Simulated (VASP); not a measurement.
Write the native input for VASP 6.6.1 that does the following.

```yaml
Task: single point
Functional: r2SCAN
Potentials_or_basis: VASP PAW PBE potentials, release 64 (Al, Ga_d, N_h)
Cutoff: 1460 eV
k_mesh: 8 × 8 × 6
Occupations: gaussian, width 0.02 eV
Spin: no spin polarisation
Dipole_correction: no
Further_INCAR_settings: ALGO = Normal; EDIFF = 1e-06; NBANDS = 21
```

Crystal: AlGaN2.

```
CELL_PARAMETERS angstrom
3.32684 0.00000 0.00000
0.00000 3.32684 0.00000
0.00000 0.00000 4.10492
ATOMIC_POSITIONS crystal
Al 0.50000 0.50000 0.50000
Ga 0.00000 0.00000 0.00000
N 0.50000 0.00000 0.73677
N 0.00000 0.50000 0.26323
```

This cell differs from its parent crystal: biaxial strain in the a-b plane: +6.0 %, then relaxed in part.

The input as run:

POSCAR

```
AlGaN2
1.0
    3.3268380107      0.0000000000      0.0000000000
    0.0000000000      3.3268380107      0.0000000000
    0.0000000000      0.0000000000      4.1049164559
Al Ga N
1 1 2
Direct
    0.5000000000      0.5000000000      0.5000000000
    0.0000000000      0.0000000000      0.0000000000
    0.5000000000      0.0000000000      0.7367730442
    0.0000000000      0.5000000000      0.2632269558
```

INCAR.step1

```
PREC     = Accurate       # precision mode
ENCUT    = 1460           # plane-wave cutoff, eV
ISMEAR   = 0              # smearing method
SIGMA    = 0.02           # smearing width, eV
LREAL    = F              # projectors in reciprocal space
LASPH    = T              # aspherical terms in the spheres
NELM     = 120            # most SCF steps
NBANDS   = 21             # bands
GGA      = PE             # functional
ALGO     = Normal         # electronic algorithm
EDIFF    = 1E-5           # SCF threshold, eV
LWAVE    = T              # write WAVECAR
LCHARG   = F              # write CHGCAR
GGA_COMPAT= F
```

INCAR.step2

```
PREC     = Accurate       # precision mode
ENCUT    = 1460           # plane-wave cutoff, eV
EDIFF    = 1E-6           # SCF threshold, eV
ISMEAR   = 0              # smearing method
SIGMA    = 0.02           # smearing width, eV
LREAL    = F              # projectors in reciprocal space
LASPH    = T              # aspherical terms in the spheres
NELM     = 120            # most SCF steps
ALGO     = Normal         # electronic algorithm
ISIF     = 2              # what is computed and relaxed
LWAVE    = F              # write WAVECAR
LCHARG   = F              # write CHGCAR
METAGGA  = R2SCAN         # meta-GGA
LMIXTAU  = T            
NBANDS   = 21             # bands
ISTART   = 1            
GGA_COMPAT= F
```

KPOINTS

```
regular mesh
0
Gamma
  8 8 6
```

Potentials or basis: VASP PAW PBE potentials, release 64 (Al, Ga_d, N_h).

Command:

```sh
$ cat potpaw_PBE.64/Al/POTCAR potpaw_PBE.64/Ga_d/POTCAR potpaw_PBE.64/N_h/POTCAR > POTCAR
$ cp INCAR.step1 INCAR
$ mpirun -np 1 vasp_std > vasp.out
$ cp INCAR.step2 INCAR
$ mpirun -np 1 vasp_std > vasp.out
```

Results of the run:

* Pressure: -9.1 GPa
* Largest force: 0.075 eV/Å
* Band gap on the k mesh: 2.88 eV

Caveat: the cell differs from its parent crystal (biaxial strain in the a-b plane: +6.0 %, then relaxed in part); the stress differs along the axes, from -14 to 0 GPa; the PAW data sets were made with another functional, which shifts forces and pressure a little.

It took 9.2 min on 1 thread of Intel(R) Xeon(R) Platinum 8488C (Sapphire Rapids), with other jobs on the host, peak memory 0.52 GiB.
